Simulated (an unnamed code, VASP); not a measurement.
# One calculation of InP, two programs

```xyz
2
Lattice="0.0000 2.9429 2.9429 2.9429 0.0000 2.9429 2.9429 2.9429 0.0000" Properties=species:S:1:pos:R:3 pbc="T T T"
In    0.0000    0.0000    0.0000
P     1.4715    1.4715    1.4715
```

Alike in both runs: task single point; functional r2SCAN; dispersion rVV10; k mesh 8 × 8 × 8; occupations fermi-dirac, width 0.03 eV; no spin polarisation.

|  | VASP | unnamed code |
| --- | --- | --- |
| version | VASP 6.6.1 | unnamed code |
| potentials or method | VASP PAW PBE potentials, release 64 (In_d, P) | plane waves, PAW |
| plane-wave cutoff (eV) | 550 | 500 |
| valence electrons in the cell | 18 | 18 |

```csv
,VASP,unnamed code,unnamed code less VASP
pressure (GPa),0.0,0.0,+0.03
```

VASP's potentials were made for PBE, not for r2SCAN.

Time and hardware:

- unnamed code: 4 s of wall time on 2 threads of an AMD EPYC 7R13 (Zen 3), started by `dft run input.yaml --threads 2 --pin off --max-ram 20275MiB --backend cpu --events-out ev --progress --plain --runs-dir out`.

Each run was timed once on a host shared with other jobs, which can slow it. A run may also have computed things that aren't shown. The unnamed code was a development build. These times show the scale of the cost.
